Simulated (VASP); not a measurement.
# WSO in VASP: settings compared, part 2 of 2

VASP 6.6.1. The steps go on from the part before.

**4. Single point, r2SCAN0**

This run uses another cell than the first one.

POSCAR reads:

```
WSO
1.0
    2.9920703912      0.0000000000      0.0000000000
   -1.4960351956      2.5912089687      0.0000000000
    0.0000000000      0.0000000000     30.2124244000
W O S
1 1 1
Direct
    0.3333333333      0.6666666667      0.3030705986
    0.6666666667      0.3333333333      0.3412662347
    0.6666666667      0.3333333333      0.2493352415
```

INCAR.step1 reads:

```
PREC     = Accurate       # precision mode
ENCUT    = 520            # plane-wave cutoff, eV
EDIFF    = 1E-5           # SCF threshold, eV
ISMEAR   = 0              # smearing method
SIGMA    = 0.01           # smearing width, eV
LREAL    = F              # projectors in reciprocal space
LASPH    = T              # aspherical terms in the spheres
NELM     = 80             # most SCF steps
ALGO     = Normal         # electronic algorithm
ISIF     = 2              # what is computed and relaxed
LWAVE    = T              # write WAVECAR
LCHARG   = F              # write CHGCAR
LDIPOL   = T            
IDIPOL   = 3            
DIPOL    = 0.5 0.5 0.298
NBANDS   = 20             # bands
GGA      = PE             # functional
```

INCAR.step2 reads:

```
PREC     = Accurate       # precision mode
ENCUT    = 520            # plane-wave cutoff, eV
EDIFF    = 1E-6           # SCF threshold, eV
ISMEAR   = 0              # smearing method
SIGMA    = 0.01           # smearing width, eV
LREAL    = F              # projectors in reciprocal space
LASPH    = T              # aspherical terms in the spheres
NELM     = 80             # most SCF steps
ALGO     = Normal         # electronic algorithm
ISIF     = 2              # what is computed and relaxed
LWAVE    = F              # write WAVECAR
LCHARG   = F              # write CHGCAR
LDIPOL   = T            
IDIPOL   = 3            
DIPOL    = 0.5 0.5 0.298
METAGGA  = R2SCAN         # meta-GGA
LHFCALC  = T              # exact exchange
AEXX     = 0.25           # exact-exchange fraction
LMIXTAU  = T            
PRECFOCK = Normal       
NBANDS   = 20             # bands
ISTART   = 1
```

KPOINTS reads:

```
Automatic mesh
0
Gamma
  6 6 1
```

Potentials or basis: VASP PAW PBE potentials, release 64 (W_sv, O, S).

Run with:

```
> cat potpaw_PBE.64/W_sv/POTCAR potpaw_PBE.64/O/POTCAR potpaw_PBE.64/S/POTCAR > POTCAR
> cp INCAR.step1 INCAR
> mpirun -np 1 vasp_std > vasp.out
> cp INCAR.step2 INCAR
> mpirun -np 1 vasp_std > vasp.out
```

OUTCAR:

```text
PREC = Accurate
   ENCUT = 520
   EDIFF = 1E-6
   ISMEAR = 0
   LREAL = F
   LASPH = T
   NELM = 80
   ISIF = 2
   METAGGA = R2SCAN
   LHFCALC = T
   AEXX = 0.25
   PRECFOCK = Normal
   ISTART = 1

 ion  position               nearest neighbor table
   1  0.333  0.667  0.303-   2 2.08   2 2.08   2 2.08   3 2.37   3 2.37   3 2.37
   2  0.667  0.333  0.341-   1 2.08   1 2.08   1 2.08
   3  0.667  0.333  0.249-   1 2.37   1 2.37   1 2.37

  LATTYP: Found a hexagonal cell.
 ALAT       =     2.9920703912
 C/A-ratio  =    10.0974978693

  Lattice vectors:

 A1 = (   2.9920703912,   0.0000000000,   0.0000000000)
 A2 = (  -1.4960351956,   2.5912089687,   0.0000000000)
 A3 = (   0.0000000000,   0.0000000000,  30.2124244000)

Analysis of symmetry for initial positions (statically):
=====================================================================
 Subroutine PRICEL returns:
 Original cell was already a primitive cell.

 Routine SETGRP: Setting up the symmetry group for a
 hexagonal supercell.

 Subroutine GETGRP returns: Found  6 space group operations
 (whereof  6 operations were pure point group operations)
 out of a pool of 24 trial point group operations.

The static configuration has the point symmetry C_3v.

Analysis of symmetry for dynamics (positions and initial velocities):
=====================================================================
 Subroutine PRICEL returns:
 Original cell was already a primitive cell.

 Routine SETGRP: Setting up the symmetry group for a
 hexagonal supercell.

 Subroutine GETGRP returns: Found  6 space group operations
 (whereof  6 operations were pure point group operations)
 out of a pool of 24 trial point group operations.

The dynamic configuration has the point symmetry C_3v.

 Subroutine INISYM returns: Found  6 space group operations
 (whereof  6 operations are pure point group operations),
 and found     1 'primitive' translations

----------------------------------------------------------------------------------------

                                     Primitive cell

  volume of cell :     234.2393

  direct lattice vectors                    reciprocal lattice vectors
     2.992070391  0.000000000  0.000000000     0.334216736  0.192960122  0.000000000
    -1.496035196  2.591208969  0.000000000     0.000000000  0.385920245  0.000000000
     0.000000000  0.000000000 30.212424400     0.000000000  0.000000000  0.033098966

  length of vectors
     2.992070391  2.992070391 30.212424400     0.385920245  0.385920245  0.033098966

  position of ions in fractional coordinates (direct lattice)
     0.333333333  0.666666667  0.303070599
     0.666666667  0.333333333  0.341266235
     0.666666667  0.333333333  0.249335241

  ion indices of the primitive-cell ions
   primitive index   ion index
                 1           1
                 2           2
                 3           3

----------------------------------------------------------------------------------------

 KPOINTS: Automatic mesh

Automatic generation of k-mesh.
[... 31 lines left out ...]
   number of dos      NEDOS =    301   number of ions     NIONS =      3
   total plane-waves  NPLWV = 138240
   dimension x,y,z NGX =    24 NGY =   24 NGZ =  240
   dimension x,y,z NGXF=    48 NGYF=   48 NGZF=  480
   ions per type =               1   1   1
   NGX,Y,Z   is equivalent  to a cutoff of  13.33, 13.33, 13.21 a.u.
   NGXF,Y,Z  is equivalent  to a cutoff of  26.67, 26.67, 26.41 a.u.
 SYSTEM =  unknown system
   PREC   = accura    normal or accurate (medium, high low for compatibility)
   ISTART =      1    job   : 0-new  1-cont  2-samecut
   ICHARG =      0    charge: 1-file 2-atom 10-const
   ISPIN  =      1    spin polarized calculation?
   LNONCOLLINEAR =      F non collinear calculations
   LSORBIT =      F    spin-orbit coupling
   LASPH  =      T    aspherical Exc in radial PAW
   ENCUT  =  520.0 eV  38.22 Ry    6.18 a.u.   5.56  5.56 56.18*2*pi/ulx,y,z
   NELM   =     80;   NELMIN=  2; NELMDL=  0     # of ELM steps
   EDIFF  = 0.1E-05   stopping-criterion for ELM
   LREAL  =      F    real-space projection
   EDIFFG = 0.1E-04   stopping-criterion for IOM
   NSW    =      0    number of steps for IOM
   IBRION =     -1    ionic relax: 0-MD 1-quasi-New 2-CG
   NFREE  =      0    steps in history (QN), initial steepest desc. (CG)
   ISIF   =      2    stress and relaxation
   ISYM   =      3    0-nonsym 1-usesym 2-fastsym
   POTIM  = 0.5000    time-step for ionic-motion
   TEBEG  =    0.0;   TEEND  =   0.0 temperature during run
   PSTRESS=    0.0 pullay stress
   NELECT =      26.0000    total number of electrons
   NUPDOWN=      -1.0000    fix difference up-down
   EMIN   =  10.00;   EMAX   =-10.00  energy-range for DOS
   EFERMI =   0.00;   METHOD = LEGACY
   ISMEAR =     0;   SIGMA  =   0.01  broadening in eV -4-tet -1-fermi 0-gaus
   EFERMI_NEDOS =   21; number of points for ismear=-14 and -15
   IALGO  =     38    algorithm
   IMIX   =      1    mixing-type and parameters
     AMIX     =   0.40;   BMIX     =  1.00
     AMIX_MAG =   1.60;   BMIX_MAG =  1.00
  volume/ion in A,a.u.               =      78.08       526.91
  Fermi-wavevector in a.u.,A,eV,Ry     =   0.786767  1.486774  8.422033  0.619002
  Thomas-Fermi vector in A             =   1.891372
   LORBIT       =      0    0 simple, 1 ext, 2 COOP (PROOUT), +10 PAW based schemes
   METAGGA = R2SCAN    functional components
   LHFCALC =     T    Hartree Fock is set to
   PRECFOCK=normal    Normal, Fast or Accurate (Low or Medium for compatibility)
   ENCUT4O =  -1.0   cutoff for four orbital integrals eV
   NKREDX  =     1    reduce k-point grid by
   NKREDY  =     1    reduce k-point grid by
   NKREDZ  =     1    reduce k-point grid by
   AEXX    =    0.2500 exact exchange contribution
   HFSCREEN=    0.0000 screening length (either q_TF or 0.3 A-1)
   HFSCREENC=   0.0000 screening length for correlation (either q_TF or 0.3 A-1)
   ENCUTFOCK=  -1.0 apply spherical cutoff to Coloumb kernel
   IVDW    =     0    specifies the selected vdW correction
   LEPSILON=     F    determine dielectric tensor
   LRPA    =     F    only Hartree local field effects (RPA)
 non-spin polarized calculation
 Gauss-broadening in eV      SIGMA  =   0.01
  energy-cutoff  :      520.00
  volume of cell :      234.24
 maximum number of plane-waves:      6389
 NGX is ok and might be reduce to    24
  NGX = 18; NGY = 18; NGZ =180

 number of electron      26.0000004 magnetization

 dipolmoment           0.000000      0.000000      0.070689 electrons x Angstroem

 Free energy of the ion-electron system (eV)
  ---------------------------------------------------
  ext. energy  EPLUGINS =         0.00000000
  ---------------------------------------------------
  free energy    TOTEN  =       -66.41270114 eV

  energy without entropy =      -66.41270114  energy(sigma->0) =      -66.41270114

 E-fermi :  -4.0323     XC(G=0):  -1.9188

 val. band max:       -4.2015944766   @ k =   0.0000   0.0000   0.0000
 cond. band min:      -1.2741588479   @ k =   0.3333   0.3333   0.0000
 fundamental gap:      2.9274356287
 Fermi energy:        -4.0322914391

 k-point     1 :       0.0000    0.0000    0.0000
  band No.  band energies     occupation
      1     -84.5946      2.00000
      2     -46.9487      2.00000
      3     -46.5242      2.00000
      4     -46.5242      2.00000
      5     -26.7472      2.00000
      6     -21.4860      2.00000
[... 150 lines left out ...]
     19       7.6332      0.00000
     20       8.6578      0.00000

------------------------ aborting loop because EDIFF is reached ----------------------------------------

 vacuum level on the upper side and lower side of the slab       (xc-potential included)         0.803        -0.819

  FORCE on cell =-STRESS in cart. coord.  units (eV):
  Direction    XX          YY          ZZ          XY          YZ          ZX
  --------------------------------------------------------------------------------------
  -------------------------------------------------------------------------------------
  Total       -1.2064821     -1.2064821     -1.2754855     -0.0000000      0.0000000      0.0000000
  in kB       -8.2522362     -8.2522362     -8.7242136     -0.0000000      0.0000000      0.0000000
  external PRESSURE =      -8.4095620 kB  Pullay stress =       0.0000000 kB

 VOLUME and BASIS-vectors are now :
 -----------------------------------------------------------------------------
  energy-cutoff  :      520.00
  volume of cell :      234.24
      direct lattice vectors                 reciprocal lattice vectors
     2.992070391  0.000000000  0.000000000     0.334216736  0.192960122  0.000000000
    -1.496035196  2.591208969  0.000000000     0.000000000  0.385920245  0.000000000
     0.000000000  0.000000000 30.212424400     0.000000000  0.000000000  0.033098966

 POSITION                                       TOTAL-FORCE (eV/Angst)
 -----------------------------------------------------------------------------------
     -0.00000      1.72747      9.15650         0.000000      0.000000     -0.139749
      1.49604      0.86374     10.31048        -0.000000      0.000000     -0.327887
      1.49604      0.86374      7.53302        -0.000000      0.000000      0.467636
 -----------------------------------------------------------------------------------
    total drift:                               -0.000004      0.000002      0.005529

  FREE ENERGIE OF THE ION-ELECTRON SYSTEM (eV)
  ---------------------------------------------------
  free  energy   TOTEN  =       -66.4127011438 eV

  energy  without entropy=      -66.4127011438  energy(sigma->0) =      -66.41270114

 vacuum level on the upper side and lower side of the slab         3.176         1.525
```

It took 30 min on 1 thread of Intel Xeon 8259CL, shared host; peak memory 0.48 GiB.

What came out:

```
Free energy            : -66.4127 eV
Largest force          : 0.468 eV/Å
Band gap on the k mesh : 2.93 eV (least direct gap 3.97 eV)
```

Forces in eV/Å, atoms in the order of the input:
```
W    0.000  0.000 -0.140
O    0.000  0.000 -0.328
S    0.000  0.000  0.468
```

Caveat: the PAW data sets were made with another functional, which shifts forces and pressure a little; spin-orbit coupling is left out, which moves the levels of the heavy elements.

**5. The runs side by side**

| level | cell | k mesh | smearing | grid for exact exchange (PRECFOCK) | share of exact exchange | gap on the mesh (eV) | largest force (eV/Å) |
| --- | --- | --- | --- | --- | --- | --- | --- |
| PBE | a = 3.005, b = 3.005, c = 30.212 Å, angles 90.0, 90.0, 120.0°, 3 atoms, atomic positions A | 12 × 12 × 1 | fermi-dirac 0.02 eV | - | - | 1.55 | 0.14 |
| r2SCAN | a = 2.992, b = 2.992, c = 30.212 Å, angles 90.0, 90.0, 120.0°, 3 atoms, atomic positions B | 12 × 12 × 1 | fermi-dirac 0.02 eV | - | - | 1.66 | 0.20 |
| r2SCAN0 | a = 2.992, b = 2.992, c = 30.212 Å, angles 90.0, 90.0, 120.0°, 3 atoms, atomic positions B | 6 × 6 × 1 | gaussian 0.01 eV | Normal | 0.25 | 2.93 | 0.47 |

Alike in all rows: task single point; potentials or basis VASP PAW PBE potentials, release 64 (W_sv, O, S); no spin polarisation; cutoff (eV) 520.

Caveats: spin-orbit coupling is left out, which moves the levels of the heavy elements; the PAW data sets were made with another functional, which shifts forces and pressure a little (at least some runs).

Absolute energies hang on the potentials; compare differences alone.
